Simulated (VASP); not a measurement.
Crystal: Pb.

```
CELL_PARAMETERS angstrom
0.00000 3.21951 3.21951
3.21951 0.00000 3.21951
3.21951 3.21951 0.00000
ATOMIC_POSITIONS crystal
Pb 0.00000 0.00000 0.00000
Pb 0.25000 0.25000 0.25000
```

This isn't the form of Pb at room conditions, which is fcc.

| Item | Value |
| --- | --- |
| Program | VASP 6.6.1 |
| Task | relaxation of cell and atoms |
| Functional | PBE |
| Potentials or basis | VASP PAW PBE potentials, release 64 (Pb_d) |
| Cutoff | 600 eV |
| k mesh | 9 × 9 × 9 |
| Occupations | fermi-dirac, width 0.05 eV |
| Spin | no spin polarisation |

At the start: pressure 13.5 GPa; volume 33.37 Å³/atom.

Q: Where does the relaxation end?

A: Over 4 steps the energy falls by 338.7 meV/atom and the volume is 43.85 Å³/atom (+31.4 %); space group Fd-3m (No. 227, to 0.1 Å) before and after.

The path:
```csv
step,energy change (eV),largest force (eV/Å),pressure (GPa),volume (Å³)
1,0.0000,0.0000,13.53,66.74
2,-0.6024,0.0000,-2.11,97.84
3,-0.6770,0.0000,0.14,87.12
4,-0.6773,0.0000,-0.01,87.70
```

Final structure:
```yaml
crystal:
  lattice:
    - [0.00000, 3.52634, 3.52634]
    - [3.52634, 0.00000, 3.52634]
    - [3.52634, 3.52634, 0.00000]
  atoms:
    - { symbol: Pb, position: [0.00000, 0.00000, 0.00000] }
    - { symbol: Pb, position: [0.25000, 0.25000, 0.25000] }
```

Caveat: the volume moved by over 15 % at a fixed basis, so the end points are rough.

Time and hardware: the PBE cell relaxation behind this (2 atoms in its input) needed 66 s on one MPI rank of Intel Xeon 6975P-C (Granite Rapids). Command: `mpirun -np 1 vasp_std > vasp.out`. The host was shared with other jobs.
